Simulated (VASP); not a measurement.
# MoS2 (R3m) in VASP: settings compared, part 2 of 2

VASP 6.6.1. The steps go on from the part before.

### Step 3. Relaxation of cell and atoms, PBEsol

Input file INCAR:

```
SYSTEM = MoS2
PREC = Accurate
ENCUT = 600
EDIFF = 1E-6
ISMEAR = -1
SIGMA = 0.05
LREAL = .False.
LASPH = .True.
NELM = 80
ALGO = Normal
ISIF = 3
LWAVE = .False.
LCHARG = .False.
GGA = PS
IBRION = 2
NSW = 60
EDIFFG = -0.01
```

Input file KPOINTS:

```
regular mesh
0
Gamma
  10 10 10
  0 0 0
```

Input file POSCAR:

```
MoS2
1.0
    1.5800000000      0.9122134253      6.1500000000
   -1.5800000000      0.9122134253      6.1500000000
    0.0000000000     -1.8244268506      6.1500000000
Mo S
1 2
Direct
    0.0000000000      0.0000000000      0.0000000000
    0.4170000000      0.4170000000      0.4170000000
    0.2500000000      0.2500000000      0.2500000000
```

Potentials or basis: VASP PAW PBE potentials, release 64 (Mo_sv, S).

Command:

```bash
cat potpaw_PBE.64/Mo_sv/POTCAR potpaw_PBE.64/S/POTCAR > POTCAR
mpirun -np 1 vasp_std > vasp.out
```

Wall time 55 min (1 thread of Intel Xeon Platinum 8488C (Sapphire Rapids), shared host); peak memory 0.54 GiB.

The run converged. Its results:

* Free energy: -23.4511 eV
* Relaxed volume: 17.87 Å³/atom
* Relaxed cell: a = 6.528 Å, b = 6.528 Å, c = 6.528 Å, α = 27.85°, β = 27.85°, γ = 27.85°
* Space group after relaxing (to 0.1 Å): R3m (No. 160)
* Energy gained by relaxing: 2.0 meV/atom
* Ionic steps: 17
* Pressure after relaxing: 0.0 GPa
* Largest force after relaxing: 0.010 eV/Å
* Band gap on the k mesh: 1.03 eV (least direct gap 2.03 eV)

Forces on the atoms (eV/Å):
```
Mo   0.000  0.000 -0.007
S    0.000  0.000 -0.003
S    0.000  0.000  0.010
```

Stress tensor (GPa, compression positive):
```
 0.08  0.00  0.00
 0.00  0.08  0.00
 0.00  0.00 -0.05
```

Step by step:
```csv
step,energy change (eV),largest force (eV/Å),pressure (GPa),volume (Å³)
1,0.0000,0.2591,0.32,53.18
2,-0.0015,0.3253,-1.64,53.45
3,-0.0043,0.0679,-0.78,53.33
4,-0.0047,0.0265,0.72,52.80
5,-0.0054,0.0285,0.04,53.03
6,-0.0054,0.0300,0.07,53.04
7,-0.0051,0.0486,-0.38,53.19
8,-0.0054,0.0311,0.02,53.04
9,-0.0055,0.0257,0.02,53.07
10,-0.0055,0.0279,0.04,53.07
11,-0.0055,0.0285,0.01,53.09
12,-0.0056,0.0294,-0.03,53.16
13,-0.0057,0.0344,-0.07,53.30
14,-0.0058,0.0439,-0.18,53.57
15,-0.0059,0.0355,-0.14,53.58
16,-0.0059,0.0122,0.00,53.61
17,-0.0059,0.0098,0.03,53.61
```

Final structure:
```xyz
3
Lattice="1.5711 0.9071 6.2704 -1.5711 0.9071 6.2704 0.0000 -1.8141 6.2704" Properties=species:S:1:pos:R:3 pbc="T T T"
Mo    0.0000    0.0000    0.0020
S     0.0000    0.0000    7.8311
S     0.0000    0.0000    4.7138
```

Levels at points of the mesh, in eV from the valence-band top:
```csv
k point,band 9,band 10,band 11,band 12,band 13,band 14,band 15,band 16,band 17
"(0.00, 0.00, 0.00)",-3.22,-2.09,-2.09,-1.31,-1.16,2.23,2.23,2.60,2.60
"(0.50, 0.00, 0.00)",-4.93,-3.85,-2.32,-1.43,-1.38,1.81,2.20,3.58,3.67
"(0.50, 0.50, 0.00)",-4.67,-3.79,-2.83,-1.59,-1.20,1.78,2.34,3.13,4.04
"(0.50, 0.50, 0.50)",-3.23,-3.23,-2.06,-2.06,0.00,2.31,2.31,2.49,2.49
```

Caveat: the PAW data sets were made with another functional, which shifts forces and pressure a little. Zero-point motion and thermal expansion aren't in these numbers.

### Step 4. Single point, r2SCAN

This run uses another cell than the first one, of 19.02 Å³/atom.

Input file POSCAR:

```
MoS2
1.0
    1.5925061948      0.9194338803      6.4957023358
   -1.5925061948      0.9194338803      6.4957023358
    0.0000000000     -1.8388677605      6.4957023358
Mo S
1 2
Direct
    0.0001072316      0.0001072316      0.0001072316
    0.4131073818      0.4131073818      0.4131073818
    0.2537853867      0.2537853867      0.2537853867
```

Input file INCAR.step1:

```
ALGO = Normal
EDIFF = 1E-4
ENCUT = 520
GGA = PE
ISMEAR = -1
LASPH = True
LCHARG = False
LREAL = False
LWAVE = True
NBANDS = 20
NELM = 100
PREC = Accurate
SIGMA = 0.05
```

Input file INCAR.step2:

```
ALGO = Normal
EDIFF = 1E-6
ENCUT = 520
ISIF = 2
ISMEAR = -1
ISTART = 1
LASPH = True
LCHARG = True
LELF = True
LMIXTAU = True
LREAL = False
LVHAR = True
LWAVE = False
METAGGA = R2SCAN
NBANDS = 20
NELM = 100
PREC = Accurate
SIGMA = 0.05
```

Input file KPOINTS:

```
k-points
0
Gamma
  10 10 10
```

Command:

```bash
cat potpaw_PBE.64/Mo_sv/POTCAR potpaw_PBE.64/S/POTCAR > POTCAR
cp INCAR.step1 INCAR
mpirun -np 1 vasp_std > vasp.out
cp INCAR.step2 INCAR
mpirun -np 1 vasp_std > vasp.out
```

Run time: 33 min. Hardware: 1 thread of Intel Xeon Platinum 8259CL at 2.50GHz (Skylake/Cascade Lake), shared host; peak memory 0.46 GiB.

Results (log left out):

| Property | Result |
| --- | --- |
| Free energy | -45.0408 eV |
| Pressure | 0.0 GPa |
| Band gap on the k mesh | 1.29 eV (least direct gap 2.02 eV) |

Forces in eV/Å, atoms in the order of the input:
```
Mo   0.000  0.000 -0.001
S    0.000  0.000  0.002
S    0.000  0.000 -0.001
```

Stress tensor (GPa, compression positive):
```
 0.08  0.00  0.00
 0.00  0.08  0.00
 0.00  0.00 -0.02
```

Levels at points of the mesh, in eV from the valence-band top:
| k point | band 9 | band 10 | band 11 | band 12 | band 13 | band 14 | band 15 | band 16 | band 17 | band 18 |
| --- | --- | --- | --- | --- | --- | --- | --- | --- | --- | --- |
| (0.00, 0.00, 0.00) | -3.38 | -2.24 | -2.24 | -1.55 | -0.90 | 2.34 | 2.34 | 2.65 | 2.65 | 6.09 |
| (0.50, 0.00, 0.00) | -4.94 | -3.97 | -2.38 | -1.65 | -1.29 | 1.81 | 2.28 | 3.80 | 3.88 | 5.75 |
| (0.50, 0.50, 0.00) | -4.74 | -3.93 | -2.76 | -1.74 | -1.16 | 1.79 | 2.36 | 3.45 | 4.12 | 6.43 |
| (0.50, 0.50, 0.50) | -3.39 | -3.17 | -2.22 | -2.22 | 0.00 | 2.39 | 2.39 | 2.59 | 2.59 | 6.23 |

Caveat: the PAW data sets were made with another functional, which shifts forces and pressure a little. r2SCAN opens gaps a little over a GGA but as a rule still falls short of measured ones.

### Step 5. Single point, PBE-based screened hybrid with 25 % exact exchange

Input file POSCAR:

```
MoS2
1.0
    1.5800000000      0.9122134253      6.1500000000
   -1.5800000000      0.9122134253      6.1500000000
    0.0000000000     -1.8244268506      6.1500000000
Mo S
1 2
Direct
    0.0000000000      0.0000000000      0.0000000000
    0.4170000000      0.4170000000      0.4170000000
    0.2500000000      0.2500000000      0.2500000000
```

Input file INCAR.step1:

```
SYSTEM = MoS2
  PREC = Accurate
  ENCUT = 520
  EDIFF = 1E-5
  ISMEAR = -1
  SIGMA = 0.05
  LREAL = .FALSE.
  LASPH = .TRUE.
  NELM = 100
  ALGO = Normal
  ISIF = 2
  LWAVE = .TRUE.
  LCHARG = .FALSE.
  GGA = PE
  NBANDS = 20
```

Input file INCAR.step2:

```
SYSTEM = MoS2
  PREC = Accurate
  ENCUT = 520
  EDIFF = 1E-6
  ISMEAR = -1
  SIGMA = 0.05
  LREAL = .FALSE.
  LASPH = .TRUE.
  NELM = 100
  ALGO = Normal
  ISIF = 2
  LWAVE = .FALSE.
  LCHARG = .FALSE.
  GGA = PE
  LHFCALC = .TRUE.
  AEXX = 0.25
  HFSCREEN = 0.4
  PRECFOCK = Normal
  ISTART = 1
  NBANDS = 20
```

Input file KPOINTS:

```
Automatic mesh
0
G
  5 5 5
  0 0 0
```

Potentials or basis: VASP PAW PBE potentials, release 64 (Mo_sv, S).

Command:

```bash
cat potpaw_PBE.64/Mo_sv/POTCAR potpaw_PBE.64/S/POTCAR > POTCAR
cp INCAR.step1 INCAR
mpirun -np 1 vasp_std > vasp.out
cp INCAR.step2 INCAR
mpirun -np 1 vasp_std > vasp.out
```

OUTCAR:

```text
SYSTEM = MoS2
   PREC = Accurate
   ENCUT = 520
   EDIFF = 1E-6
   ISMEAR = -1
   LREAL = .FALSE.
   LASPH = .TRUE.
   NELM = 100
   ISIF = 2
   GGA = PE
   LHFCALC = .TRUE.
   AEXX = 0.25
   HFSCREEN = 0.4
   PRECFOCK = Normal
   ISTART = 1

 ion  position               nearest neighbor table
   1  0.000  0.000  0.000-   3 2.39   3 2.39   3 2.39   2 2.39   2 2.39   2 2.39
[... 635 lines left out ...]

  FORCE on cell =-STRESS in cart. coord.  units (eV):
  Direction    XX          YY          ZZ          XY          YZ          ZX
  --------------------------------------------------------------------------------------
  -------------------------------------------------------------------------------------
  Total        0.1666846      0.1666846      0.8535467      0.0000000      0.0000000      0.0000000
  in kB        5.0214167      5.0214167     25.7133097      0.0000000      0.0000000      0.0000000
  external PRESSURE =      11.9187143 kB  Pullay stress =       0.0000000 kB

 VOLUME and BASIS-vectors are now :
 -----------------------------------------------------------------------------
  energy-cutoff  :      520.00
  volume of cell :       53.18
      direct lattice vectors                 reciprocal lattice vectors
     1.580000000  0.912213425  6.150000000     0.316455696  0.182705781  0.054200542
    -1.580000000  0.912213425  6.150000000    -0.316455696  0.182705781  0.054200542
     0.000000000 -1.824426851  6.150000000     0.000000000 -0.365411563  0.054200542

 POSITION                                       TOTAL-FORCE (eV/Angst)
 -----------------------------------------------------------------------------------
      0.00000      0.00000      0.00000         0.000000      0.000000      0.090450
      0.00000      0.00000      7.69365         0.000000      0.000000     -0.020053
      0.00000      0.00000      4.61250         0.000000     -0.000000     -0.070397
 -----------------------------------------------------------------------------------
    total drift:                               -0.000026      0.000007      0.000027

  FREE ENERGIE OF THE ION-ELECTRON SYSTEM (eV)
  ---------------------------------------------------
  free  energy   TOTEN  =       -24.6190490342 eV

  energy  without entropy=      -24.6190488553  energy(sigma->0) =      -24.61904894
```

It took 1.9 h on 1 thread of Intel Xeon 6975P-C (Granite Rapids), shared host; peak memory 0.43 GiB.

What came out:

- Free energy: -24.6190 eV
- Pressure: 1.2 GPa
- Largest force: 0.090 eV/Å
- Band gap on the k mesh: 1.30 eV (least direct gap 2.57 eV)

Forces in eV/Å, atoms in the order of the input:
```
Mo   0.000  0.000  0.090
S    0.000  0.000 -0.020
S    0.000  0.000 -0.070
```

Levels at points of the mesh, in eV from the valence-band top:
```tsv
k point	band 9	band 10	band 11	band 12	band 13	band 14	band 15	band 16	band 17	band 18
(0.00, 0.00, 0.00)	-3.72	-2.45	-2.45	-1.40	-1.18	2.48	2.48	2.90	2.90	6.07
```

Caveat: the k points lie up to 0.46 Å⁻¹ apart; the PAW data sets were made with another functional, which shifts forces and pressure a little.

### Step 6. Overview

| task | level | potentials or basis | cell | k mesh | cutoff (eV) | grid for exact exchange (PRECFOCK) | share of exact exchange | screening parameter | gap on the mesh (eV) | pressure (GPa) | relaxed volume (Å³/atom) | largest force (eV/Å) |
| --- | --- | --- | --- | --- | --- | --- | --- | --- | --- | --- | --- | --- |
| relaxation of cell and atoms | LDA | VASP PAW LDA potentials, release 64 (Mo_sv, S) | relaxed from a = 6.415 Å, angles 28.5°, 3 atoms, atomic positions A | 10 × 10 × 10 | 600 | - | - | - | 0.74 | 0.0 | 16.92 | - |
| relaxation of cell and atoms | PBEsol | VASP PAW PBE potentials, release 64 (Mo_sv, S) | relaxed from a = 6.415 Å, angles 28.5°, 3 atoms, atomic positions A | 10 × 10 × 10 | 600 | - | - | - | 1.03 | 0.0 | 17.87 | 0.01 |
| single point | r2SCAN | VASP PAW PBE potentials, release 64 (Mo_sv, S) | a = 6.751 Å, angles 27.3°, 3 atoms, atomic positions B | 10 × 10 × 10 | 520 | - | - | - | 1.29 | 0.0 | - | - |
| single point | PBE-based screened hybrid with 25 % exact exchange | VASP PAW PBE potentials, release 64 (Mo_sv, S) | a = 6.415 Å, angles 28.5°, 3 atoms, atomic positions A | 5 × 5 × 5 | 520 | Normal | 0.25 | 0.4 1/Å | 1.30 | 1.2 | - | 0.09 |

Alike in all rows: no spin polarisation; smearing fermi-dirac 0.05 eV.

Caveats: some runs use coarse meshes; the PAW data sets were made with another functional, which shifts forces and pressure a little (at least some runs).

Total energies depend on the potentials used, so only differences within one code and one set of settings carry meaning.
